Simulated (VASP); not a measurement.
# Al (Fd-3m) in VASP: notebook

The runs below take Al through single point, with PBEsol, PBE.

Program: VASP 6.6.1. These are calculated values, not measurements. Logs are shortened: lines on timing, memory, paths and dates and some standing lists are left out, and cuts for length are marked.

## (1) The cell of the first run

The structure is cubic, space group Fd-3m (No. 227). Conventional cell: a = 6.046 Å, b = 6.046 Å, c = 6.046 Å, α = 90.00°, β = 90.00°, γ = 90.00°. Within 3.5 Å of Al (site symmetry -43m) lie 4 Al at 2.62 Å.

This isn't the form of Al at room conditions, which is fcc.

## (2) Single point, PBEsol

File INCAR:

```
SYSTEM = Al
PREC = Accurate ; ENCUT = 500
EDIFF = 1E-6 ; ISMEAR = -1
SIGMA = 0.08 ; LREAL = .FALSE.
LASPH = .TRUE. ; NELM = 120
ALGO = Normal ; ISIF = 2
LWAVE = .FALSE. ; LCHARG = .TRUE.
GGA = PS ; LELF = .TRUE.
LVHAR = .TRUE. ; NBANDS = 10
GGA_COMPAT = .FALSE.
```

File KPOINTS:

```
Automatic mesh
0
G
  9 9 9
  0 0 0
```

File POSCAR:

```
Al
1.0
    0.0000000000      3.0230587045      3.0230587045
    3.0230587045      0.0000000000      3.0230587045
    3.0230587045      3.0230587045      0.0000000000
Al
2
Direct
    0.0000000000      0.0000000000      0.0000000000
    0.2500000000      0.2500000000      0.2500000000
```

Potentials or basis: VASP PAW PBE potentials, release 64 (Al).

Launch:

```sh
$ cat potpaw_PBE.64/Al/POTCAR > POTCAR
$ mpirun -np 1 vasp_std > vasp.out
```

OUTCAR:

```text
SYSTEM = Al
   PREC = Accurate
   ENCUT = 500
   EDIFF = 1E-6
   ISMEAR = -1
   LREAL = .FALSE.
   LASPH = .TRUE.
   NELM = 120
   ISIF = 2
   GGA = PS

 ion  position               nearest neighbor table
   1  0.000  0.000  0.000-   2 2.62   2 2.62   2 2.62   2 2.62
   2  0.250  0.250  0.250-   1 2.62   1 2.62   1 2.62   1 2.62

  LATTYP: Found a face centered cubic cell.
 ALAT       =     6.0461174090

  Lattice vectors:

 A1 = (   0.0000000000,   3.0230587045,   3.0230587045)
 A2 = (   3.0230587045,   0.0000000000,   3.0230587045)
 A3 = (   3.0230587045,   3.0230587045,   0.0000000000)

Analysis of symmetry for initial positions (statically):
=====================================================================
 Subroutine PRICEL returns:
 Original cell was already a primitive cell.

 Routine SETGRP: Setting up the symmetry group for a
 face centered cubic supercell.

 Subroutine GETGRP returns: Found 48 space group operations
 (whereof 24 operations were pure point group operations)
 out of a pool of 48 trial point group operations.

The static configuration has the point symmetry T_d .
 The point group associated with its full space group is O_h .

Analysis of symmetry for dynamics (positions and initial velocities):
=====================================================================
 Subroutine PRICEL returns:
 Original cell was already a primitive cell.

 Routine SETGRP: Setting up the symmetry group for a
 face centered cubic supercell.

 Subroutine GETGRP returns: Found 48 space group operations
 (whereof 24 operations were pure point group operations)
 out of a pool of 48 trial point group operations.

The dynamic configuration has the point symmetry T_d .
 The point group associated with its full space group is O_h .

 Subroutine INISYM returns: Found 48 space group operations
 (whereof 24 operations are pure point group operations),
 and found     1 'primitive' translations

----------------------------------------------------------------------------------------

                                     Primitive cell

  volume of cell :      55.2548

  direct lattice vectors                    reciprocal lattice vectors
     0.000000000  3.023058704  3.023058704    -0.165395399  0.165395399  0.165395399
     3.023058704  0.000000000  3.023058704     0.165395399 -0.165395399  0.165395399
     3.023058704  3.023058704  0.000000000     0.165395399  0.165395399 -0.165395399

  length of vectors
     4.275250620  4.275250620  4.275250620     0.286473234  0.286473234  0.286473234

  position of ions in fractional coordinates (direct lattice)
     0.000000000  0.000000000  0.000000000
     0.250000000  0.250000000  0.250000000

  ion indices of the primitive-cell ions
   primitive index   ion index
                 1           1
                 2           2

----------------------------------------------------------------------------------------

 KPOINTS: Automatic mesh

Automatic generation of k-mesh.
 Grid dimensions read from file:
 generate k-points for:    9    9    9

 Generating k-lattice:

  Cartesian coordinates                     Fractional coordinates (reciprocal lattice)
    -0.018377267  0.018377267  0.018377267     0.111111111  0.000000000  0.000000000
     0.018377267 -0.018377267  0.018377267     0.000000000  0.111111111  0.000000000
     0.018377267  0.018377267 -0.018377267     0.000000000  0.000000000  0.111111111

  Length of vectors
     0.031830359  0.031830359  0.031830359

  Shift w.r.t. Gamma in fractional coordinates (k-lattice)
     0.000000000  0.000000000  0.000000000

 Subroutine IBZKPT returns following result:
 ===========================================

 Found     35 irreducible k-points:

 Following reciprocal coordinates:
            Coordinates               Weight
  0.000000  0.000000  0.000000      1.000000
  0.111111  0.000000  0.000000      8.000000
  0.222222  0.000000  0.000000      8.000000
  0.333333  0.000000  0.000000      8.000000
  0.444444  0.000000  0.000000      8.000000
  0.111111  0.111111  0.000000      6.000000
[... 16 lines left out ...]
 -0.333333  0.333333  0.000000     12.000000
  0.444444  0.444444  0.000000      6.000000
 [... further k-points ...]
   k-points           NKPTS =     35   k-points in BZ     NKDIM =     35   number of bands    NBANDS=     10
   number of dos      NEDOS =    301   number of ions     NIONS =      2
   total plane-waves  NPLWV =  32768
   dimension x,y,z NGX =    32 NGY =   32 NGZ =   32
   dimension x,y,z NGXF=    64 NGYF=   64 NGZF=   64
   ions per type =               2
   NGX,Y,Z   is equivalent  to a cutoff of  12.44, 12.44, 12.44 a.u.
   NGXF,Y,Z  is equivalent  to a cutoff of  24.89, 24.89, 24.89 a.u.
 SYSTEM =  Al
   PREC   = accura    normal or accurate (medium, high low for compatibility)
   ISTART =      0    job   : 0-new  1-cont  2-samecut
   ICHARG =      2    charge: 1-file 2-atom 10-const
   ISPIN  =      1    spin polarized calculation?
   LNONCOLLINEAR =      F non collinear calculations
   LSORBIT =      F    spin-orbit coupling
   LASPH  =      T    aspherical Exc in radial PAW
   ENCUT  =  500.0 eV  36.75 Ry    6.06 a.u.   7.79  7.79  7.79*2*pi/ulx,y,z
   NELM   =    120;   NELMIN=  2; NELMDL= -5     # of ELM steps
   EDIFF  = 0.1E-05   stopping-criterion for ELM
   LREAL  =      F    real-space projection
   EDIFFG = 0.1E-04   stopping-criterion for IOM
   NSW    =      0    number of steps for IOM
   IBRION =     -1    ionic relax: 0-MD 1-quasi-New 2-CG
   NFREE  =      0    steps in history (QN), initial steepest desc. (CG)
   ISIF   =      2    stress and relaxation
   ISYM   =      2    0-nonsym 1-usesym 2-fastsym
   POTIM  = 0.5000    time-step for ionic-motion
   TEBEG  =    0.0;   TEEND  =   0.0 temperature during run
   PSTRESS=    0.0 pullay stress
   NELECT =       6.0000    total number of electrons
   NUPDOWN=      -1.0000    fix difference up-down
   EMIN   =  10.00;   EMAX   =-10.00  energy-range for DOS
   EFERMI =   0.00;   METHOD = LEGACY
   ISMEAR =    -1;   SIGMA  =   0.08  broadening in eV -4-tet -1-fermi 0-gaus
   EFERMI_NEDOS =   21; number of points for ismear=-14 and -15
   IALGO  =     38    algorithm
   IMIX   =      4    mixing-type and parameters
     AMIX     =   0.40;   BMIX     =  1.00
     AMIX_MAG =   1.60;   BMIX_MAG =  1.00
  volume/ion in A,a.u.               =      27.63       186.44
  Fermi-wavevector in a.u.,A,eV,Ry     =   0.781032  1.475936  8.299697  0.610011
  Thomas-Fermi vector in A             =   1.884466
   LORBIT       =      0    0 simple, 1 ext, 2 COOP (PROOUT), +10 PAW based schemes
   GGA     = PS    functional components
   LHFCALC =     F    Hartree Fock is set to
   AEXX    =    0.0000 exact exchange contribution
   IVDW    =     0    specifies the selected vdW correction
   LEPSILON=     F    determine dielectric tensor
   LRPA    =     F    only Hartree local field effects (RPA)
 non-spin polarized calculation
  energy-cutoff  :      500.00
  volume of cell :       55.25
 maximum number of plane-waves:      1420
   NGX = 15   NGY = 15   NGZ = 15

 number of electron       6.0000000 magnetization

 Free energy of the ion-electron system (eV)
  ---------------------------------------------------
  ext. energy  EPLUGINS =         0.00000000
  ---------------------------------------------------
  free energy    TOTEN  =        -6.51739313 eV

  energy without entropy =       -6.48487692  energy(sigma->0) =       -6.50113502

 E-fermi :   2.7407     XC(G=0):  -8.2419

 val. band max:        2.7097786875   @ k =   0.3333   0.3333   0.0000
 cond. band min:       2.7837723288   @ k =   0.3333   0.2222   0.0000
 fundamental gap:      0.0739936412
 Fermi energy:         2.7407331139

 k-point     1 :       0.0000    0.0000    0.0000
  band No.  band energies     occupation
      1      -5.1223      2.00000
      2       4.8478      0.00000
      3       4.8478      0.00000
      4       4.8478      0.00000
      5       6.6692      0.00000
      6       6.6692      0.00000
      7       6.6692      0.00000
      8       7.8955      0.00000
      9      10.3989      0.00000
     10      10.5990      0.00000

 k-point     2 :       0.1111    0.0000    0.0000
  band No.  band energies     occupation
      1      -4.9863      2.00000
      2       3.6908      0.00001
      3       4.6290      0.00000
      4       4.6290      0.00000
      5       6.7237      0.00000
      6       6.9850      0.00000
      7       6.9850      0.00000
      8       8.7065      0.00000
      9      10.1827      0.00000
     10      10.1827      0.00000

 k-point     3 :       0.2222    0.0000    0.0000
  band No.  band energies     occupation
      1      -4.5852      2.00000
      2       1.9275      1.99992
      3       4.2637      0.00000
      4       4.2637      0.00000
      5       6.3990      0.00000
      6       7.3906      0.00000
      7       7.3906      0.00000
      8       9.9862      0.00000
      9       9.9862      0.00000
     10      10.1669      0.00000

 k-point     4 :       0.3333    0.0000    0.0000
  band No.  band energies     occupation
      1      -3.9522      2.00000
      2       0.3035      2.00000
      3       3.9866      0.00000
      4       3.9866      0.00000
      5       6.0972      0.00000
      6       7.3118      0.00000
      7       7.3118      0.00000
      8      10.5015      0.00000
      9      10.8370      0.00000
     10      10.8370      0.00000

 k-point     5 :       0.4444    0.0000    0.0000
  band No.  band energies     occupation
      1      -3.2517      2.00000
      2      -0.9070      2.00000
      3       3.8467      0.00000
      4       3.8467      0.00000
      5       5.9373      0.00000
      6       7.1212      0.00000
      7       7.1212      0.00000
      8      10.1961      0.00000
      9      12.3636      0.00000
     10      12.3636      0.00000

 k-point     6 :       0.1111    0.1111    0.0000
  band No.  band energies     occupation
      1      -4.9406      2.00000
      2       3.9817      0.00000
      3       4.2125      0.00000
      4       4.2125      0.00000
      5       6.2058      0.00000
      6       7.5270      0.00000
      7       7.5270      0.00000
      8       8.4896      0.00000
      9       9.6793      0.00000
     10      10.7945      0.00000
[... 183 lines left out ...]
 k-point    21 :       0.4444    0.3333    0.0000
  band No.  band energies     occupation
      1      -2.8856      2.00000
      2      -0.1197      2.00000
      3       2.0106      1.99978
      4       2.5792      1.76549
      5       5.0506      0.00000
      6       5.9276      0.00000
      7      10.8410      0.00000
      8      10.9439      0.00000
      9      13.5932      0.00000
     10      14.2250      0.00000

 k-point    22 :      -0.4444    0.3333    0.0000
  band No.  band energies     occupation
      1      -2.1849      2.00000
      2      -0.8973      2.00000
      3       1.1741      2.00000
      4       2.6767      1.37987
      5       5.1837      0.00000
      6       7.3520      0.00000
      7      10.4584      0.00000
      8      10.7461      0.00000
      9      12.1742      0.00000
     10      12.4871      0.00000

 k-point    23 :      -0.3333    0.3333    0.0000
  band No.  band energies     occupation
      1      -2.3195      2.00000
      2      -0.7517      2.00000
      3       0.8460      2.00000
      4       2.9901      0.08483
      5       5.5419      0.00000
      6       9.0847      0.00000
      7       9.9264      0.00000
      8      10.4981      0.00000
      9      10.5069      0.00000
     10      10.8454      0.00000

 k-point    24 :       0.4444    0.4444    0.0000
  band No.  band energies     occupation
      1      -2.3162      2.00000
      2      -0.8570      2.00000
      3       2.3837      1.97720
      4       2.3837      1.97720
      5       4.7053      0.00000
      6       4.9796      0.00000
      7      12.4255      0.00000
      8      12.4255      0.00000
      9      13.7139      0.00000
     10      14.2584      0.00000

 [... further k-points ...]
[... 5 lines left out ...]
  --------------------------------------------------------------------------------------
  -------------------------------------------------------------------------------------
  Total       -0.3209517     -0.3209517     -0.3209517      0.0000000     -0.0000000      0.0000000
  in kB       -9.3063748     -9.3063748     -9.3063748      0.0000000     -0.0000000      0.0000000
  external PRESSURE =      -9.3063748 kB  Pullay stress =       0.0000000 kB

 VOLUME and BASIS-vectors are now :
 -----------------------------------------------------------------------------
  energy-cutoff  :      500.00
  volume of cell :       55.25
      direct lattice vectors                 reciprocal lattice vectors
     0.000000000  3.023058704  3.023058704    -0.165395399  0.165395399  0.165395399
     3.023058704  0.000000000  3.023058704     0.165395399 -0.165395399  0.165395399
     3.023058704  3.023058704  0.000000000     0.165395399  0.165395399 -0.165395399

 POSITION                                       TOTAL-FORCE (eV/Angst)
 -----------------------------------------------------------------------------------
      0.00000      0.00000      0.00000         0.000000      0.000000      0.000000
      1.51153      1.51153      1.51153        -0.000000     -0.000000     -0.000000
 -----------------------------------------------------------------------------------
    total drift:                               -0.000000     -0.000000      0.000000

  FREE ENERGIE OF THE ION-ELECTRON SYSTEM (eV)
  ---------------------------------------------------
  free  energy   TOTEN  =        -6.5173931279 eV

  energy  without entropy=       -6.4848769152  energy(sigma->0) =       -6.50113502
```

It took 8.8 s on 1 thread of Intel Xeon (Emerald Rapids), shared host; peak memory 0.16 GiB.

Results:

| Property | Result |
| --- | --- |
| Free energy | -6.5174 eV |
| Pressure | -0.9 GPa |
| Band gap on the k mesh | zero (bands 3 and 4 overlap by 3.12 eV) |

Caveat: the PAW data sets were made with another functional, which shifts forces and pressure a little.

## (3) Single point, PBE

File INCAR:

```
SYSTEM = Al
PREC = Accurate
ENCUT = 500
EDIFF = 1E-6
ISMEAR = -1
SIGMA = 0.08
LREAL = .FALSE.
LASPH = .TRUE.
NELM = 120
ALGO = Normal
ISIF = 2
LWAVE = .FALSE.
LCHARG = .FALSE.
GGA = PE
NBANDS = 10
GGA_COMPAT = .FALSE.
```

KPOINTS is that of step 2.

POSCAR is that of step 2.

Potentials or basis: VASP PAW PBE potentials, release 64 (Al).

Launch:

```sh
$ cat potpaw_PBE.64/Al/POTCAR > POTCAR
$ mpirun -np 1 vasp_std > vasp.out
```

OUTCAR:

```text
SYSTEM = Al
   PREC = Accurate
   ENCUT = 500
   EDIFF = 1E-6
   ISMEAR = -1
   LREAL = .FALSE.
   LASPH = .TRUE.
   NELM = 120
   ISIF = 2
   GGA = PE

 ion  position               nearest neighbor table
   1  0.000  0.000  0.000-   2 2.62   2 2.62   2 2.62   2 2.62
   2  0.250  0.250  0.250-   1 2.62   1 2.62   1 2.62   1 2.62

  LATTYP: Found a face centered cubic cell.
 ALAT       =     6.0461174090

  Lattice vectors:

 A1 = (   0.0000000000,   3.0230587045,   3.0230587045)
[... 490 lines left out ...]
      5       4.8162      0.00000
      6       5.0952      0.00000
      7      12.4918      0.00000
      8      12.4918      0.00000
      9      13.7768      0.00000
     10      14.3308      0.00000

 [... further k-points ...]
[... 5 lines left out ...]
  --------------------------------------------------------------------------------------
  -------------------------------------------------------------------------------------
  Total       -0.0040177     -0.0040177     -0.0040177      0.0000000     -0.0000000     -0.0000000
  in kB       -0.1164967     -0.1164967     -0.1164967      0.0000000     -0.0000000     -0.0000000
  external PRESSURE =      -0.1164967 kB  Pullay stress =       0.0000000 kB

 VOLUME and BASIS-vectors are now :
 -----------------------------------------------------------------------------
  energy-cutoff  :      500.00
  volume of cell :       55.25
      direct lattice vectors                 reciprocal lattice vectors
     0.000000000  3.023058704  3.023058704    -0.165395399  0.165395399  0.165395399
     3.023058704  0.000000000  3.023058704     0.165395399 -0.165395399  0.165395399
     3.023058704  3.023058704  0.000000000     0.165395399  0.165395399 -0.165395399

 POSITION                                       TOTAL-FORCE (eV/Angst)
 -----------------------------------------------------------------------------------
      0.00000      0.00000      0.00000        -0.000000     -0.000000     -0.000000
      1.51153      1.51153      1.51153         0.000000      0.000000      0.000000
 -----------------------------------------------------------------------------------
    total drift:                               -0.000000     -0.000000      0.000000

  FREE ENERGIE OF THE ION-ELECTRON SYSTEM (eV)
  ---------------------------------------------------
  free  energy   TOTEN  =        -6.0168694023 eV

  energy  without entropy=       -5.9840328040  energy(sigma->0) =       -6.00045110
```

OSZICAR:

```text
N       E                     dE             d eps       ncg     rms          rms(c)
DAV:   1     0.862303486754E+00    0.86230E+00   -0.17970E+03   700   0.393E+02
DAV:   2    -0.586050560667E+01   -0.67228E+01   -0.65376E+01   932   0.479E+01
DAV:   3    -0.600592341194E+01   -0.14542E+00   -0.14460E+00   880   0.616E+00
DAV:   4    -0.600763855077E+01   -0.17151E-02   -0.17149E-02   858   0.790E-01
DAV:   5    -0.600767142530E+01   -0.32875E-04   -0.32874E-04   840   0.976E-02    0.153E+00
DAV:   6    -0.601364947555E+01   -0.59781E-02   -0.19962E-03   824   0.241E-01    0.957E-01
DAV:   7    -0.601677381310E+01   -0.31243E-02   -0.55222E-03   800   0.406E-01    0.878E-02
DAV:   8    -0.601684561849E+01   -0.71805E-04   -0.20496E-04   800   0.651E-02    0.492E-02
DAV:   9    -0.601686900432E+01   -0.23386E-04   -0.36178E-05   780   0.308E-02    0.713E-03
DAV:  10    -0.601686940232E+01   -0.39800E-06   -0.85213E-07   776   0.607E-03
   1 F= -.60168694E+01 E0= -.60004511E+01  d E =-.328366E-01
```

Wall time 8.3 s (1 thread of Intel Xeon 8481C, shared host); peak memory 0.17 GiB.

Results:

| Property | Result |
| --- | --- |
| Free energy | -6.0169 eV |
| Pressure | 0.0 GPa |
| Band gap on the k mesh | zero (bands 3 and 4 overlap by 3.08 eV) |

The gap in the log of VASP goes by the Fermi energy; the results here count the filled bands.